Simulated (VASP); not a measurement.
Input of a VASP 6.6.1 run:

INCAR

```
SYSTEM = Ga
PREC = Accurate ; ENCUT = 400
EDIFF = 1E-6 ; ISMEAR = 0
SIGMA = 0.005 ; LREAL = .False.
LASPH = .True. ; NELM = 200
ALGO = Normal ; ISIF = 2
LWAVE = .False. ; LCHARG = .False.
ISPIN = 2 ; MAGMOM = 1
LORBIT = 11 ; GGA = PS
NBANDS = 16 ; ISYM = 0
GGA_COMPAT = .False. ; NELMDL = -8
```

Contents of KPOINTS:

```
regular mesh
0
Gamma
  1 1 1
  0 0 0
```

Contents of POSCAR:

```
Ga
1.0
   15.0000000000      0.0000000000      0.0000000000
    0.0000000000     15.5000000000      0.0000000000
    0.0000000000      0.0000000000     16.0000000000
Ga
1
Direct
    0.5000000000      0.5000000000      0.5000000000
```

Potentials or basis: VASP PAW PBE potentials, release 64 (Ga_d).

Launch:

```sh
$ cat potpaw_PBE.64/Ga_d/POTCAR > POTCAR
$ mpirun -np 1 vasp_gam > vasp.out
```

(1) What does it give for the site moments?

(2) Predict the gap between the frontier levels.

(3) Predict the net moment.

Answers

(1) Ga +0.27 μB.

(2) 0.23 eV.

(3) 1.00 μB per cell.

Timing: the PBEsol single point behind this took 7.3 min of wall time on one MPI rank of Intel Xeon Platinum 8488C (Sapphire Rapids). The host was shared, so the time is rough.
